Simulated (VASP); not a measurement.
The system is LaGdO2.

```
CELL_PARAMETERS angstrom
-2.65432 2.65432 2.84791
2.65432 -2.65432 2.84791
2.65432 2.65432 -2.84791
ATOMIC_POSITIONS crystal
La 0.00000 0.00000 0.00000
Gd 0.50000 0.50000 0.00000
O 0.50000 0.00000 0.50000
O 0.00000 0.50000 0.50000
```

The cell was generated, and may not be a known phase.

| Quantity | Value |
| --- | --- |
| Program | VASP 6.6.1 |
| Task | relaxation of cell and atoms |
| Functional | PBE |
| Potentials or basis | VASP PAW PBE potentials, release 64 (La, Gd, O) |
| Cutoff | 600 eV |
| k mesh | 4 × 4 × 4 |
| Occupations | gaussian, width 0.1 eV |
| Spin | collinear spin, ferromagnetic start |
| Starting moments | [0.0, 7.0, 0.0, 0.0] μB |

At the start: pressure -6.5 GPa; volume 20.06 Å³/atom.

Task: How do energy, volume and symmetry change on relaxing?

Result: Over 12 steps the energy falls by 959.1 meV/atom and the volume is 21.89 Å³/atom (+9.1 %); space group I4/mmm (No. 139, to 0.1 Å) before and after; moment 7.33 μB per cell.

Step by step:
| step | energy change (eV) | largest force (eV/Å) | pressure (GPa) | volume (Å³) |
| --- | --- | --- | --- | --- |
| 1 | 0.0000 | 0.0000 | -6.53 | 80.26 |
| 2 | -1.5849 | 0.0000 | 43.25 | 67.20 |
| 3 | -3.5521 | 0.0000 | -13.38 | 73.08 |
| 4 | -3.2684 | 0.0000 | 12.85 | 72.10 |
| 5 | -3.2811 | 0.0000 | 11.84 | 72.32 |
| 6 | -3.2880 | 0.0000 | 11.12 | 72.51 |
| 7 | -3.7367 | 0.0000 | -1.74 | 84.54 |
| 8 | -3.7380 | 0.0000 | -1.64 | 84.94 |
| 9 | -3.8316 | 0.0000 | 1.09 | 86.03 |
| 10 | -3.8316 | 0.0000 | 1.09 | 86.01 |
| 11 | -3.8362 | 0.0000 | -0.30 | 87.95 |
| 12 | -3.8366 | 0.0000 | 0.01 | 87.54 |

Final structure:
```
La Gd O
1.0
    -2.39424    2.39424    3.81799
     2.39424   -2.39424    3.81799
     2.39424    2.39424   -3.81799
La Gd O
1 1 2
Cartesian
  0.0000 0.0000 0.0000
  0.0000 0.0000 3.8180
  0.0000 2.3942 0.0000
  2.3942 0.0000 0.0000
```

Caveat: the k points lie up to 0.39 Å⁻¹ apart in the final cell; a cell with one magnetic atom can't hold antiferromagnetic order, which such compounds often take; semilocal functionals describe open f shells poorly, which spoils levels, moments and volumes.

Time and hardware: the PBE cell relaxation behind this (4 atoms in its input) took 36 min of wall time on one MPI rank of Intel Xeon 6975P-C (Granite Rapids). Command: `mpirun -np 1 vasp_std > vasp.out`. The host was shared, so the time is rough.
